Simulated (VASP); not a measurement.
Set up this calculation in VASP 6.6.1, as the native input.

```yaml
Task: single point
Functional: PBEsol
Potentials_or_basis: VASP PAW PBE potentials, release 64 (Ta_pv, N)
Cutoff: 520 eV
k_mesh: 24 × 24 × 24
Occupations: gaussian, width 0.15 eV
Spin: no spin polarisation
Dipole_correction: no
Further_INCAR_settings: ALGO = Normal; EDIFF = 1e-06; NBANDS = 15
```

The structure of TaN lies in POSCAR:

```
TaN
1.0
    0.0000000000      2.1878447036      2.1878447036
    2.1878447036      0.0000000000      2.1878447036
    2.1878447036      2.1878447036      0.0000000000
Ta N
1 1
Direct
    0.5000000000      0.5000000000      0.5000000000
   -0.1371212497     -0.1371212497      0.0401618842
```

This cell differs from its parent crystal: atom 2 (N) moved by (-0.300, -0.600) A along [1 1 0] and z.

One way to write it, as run:

INCAR

```
  PREC = Accurate
  ENCUT = 520
  EDIFF = 1E-6
  ISMEAR = 0
  SIGMA = 0.15
  LREAL = F
  LASPH = T
  NELM = 60
  ALGO = Normal
  ISIF = 2
  LWAVE = F
  LCHARG = F
  GGA = PS
  NBANDS = 15
```

KPOINTS

```
regular mesh
0
Gamma
  24 24 24
```

Potentials or basis: VASP PAW PBE potentials, release 64 (Ta_pv, N).

Run with:

```bash
$ cat potpaw_PBE.64/Ta_pv/POTCAR potpaw_PBE.64/N/POTCAR > POTCAR
$ mpirun -np 1 vasp_std > vasp.out
```

It gave:

* Pressure: 89.7 GPa
* Largest force: 16.533 eV/Å
* Band gap on the k mesh: zero (bands 8 and 9 overlap by 3.50 eV)

Caveat: the cell differs from its parent crystal (atom 2 (N) moved by (-0.300, -0.600) A along [1 1 0] and z); the stress differs along the axes, from 25 to 220 GPa; the PAW data sets were made with another functional, which shifts forces and pressure a little; spin-orbit coupling is left out, which moves the levels of the heavy elements.

Wall time 7.7 min on 1 thread of Intel(R) Xeon(R) Platinum 8259CL CPU @ 2.50GHz (Skylake/Cascade Lake), with other jobs on the host, peak memory 1.2 GiB.
